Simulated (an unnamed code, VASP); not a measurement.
SiO2: VASP beside the unnamed code

```
Si O
1.0
     4.03193    0.00000    0.00000
     0.00000    4.03193    0.00000
     0.00000    0.00000    3.09773
Si O
2 4
Direct
  0.50000 0.50000 0.50000
  0.00000 0.00000 0.00000
  0.69443 0.69443 0.00000
  0.19443 0.80557 0.50000
  0.30557 0.30557 0.00000
  0.80557 0.19443 0.50000
```

Alike in both runs: task single point; functional LDA; k mesh 6 × 6 × 10; occupations gaussian, width 0.05 eV; no spin polarisation.

|  | VASP | unnamed code |
| --- | --- | --- |
| version | VASP 6.6.1 | unnamed code |
| potentials or method | VASP PAW LDA potentials, release 64 (Si, O), cutoff 520 eV | scalar-relativistic, plane waves, PAW |
| valence electrons in the cell | 32 | 32 |

```csv
,VASP,unnamed code,unnamed code less VASP
gap on the k mesh at the Fermi level (eV),3.64,3.64,+0.003
least direct gap on the mesh (eV),3.64,3.64,+0.003
pressure (GPa),-24.7,-25.5,-0.87
"traceless stress, the component that is largest in VASP (GPa)",-39.39,-39.17,+0.220
rms of the force components (eV/Å),0.388,0.406,+0.0184
```

LDA's correlation is that of Perdew and Zunger in VASP and of Perdew and Wang (1992) in the unnamed code. Atom by atom the forces differ by 0.018 eV/Å (rms over components).

Time and hardware:

- unnamed code: 6.3 s of wall time on 2 threads of an Arm Neoverse N1, started by `dft run input.yaml --threads 2 --pin off --max-ram 4096MiB --backend cpu --events-out ev --progress --plain --runs-dir out`.

Each time is that of a single run on a host shared with other jobs, which can slow it. A run may also have computed things that aren't shown. The unnamed code was a development build.
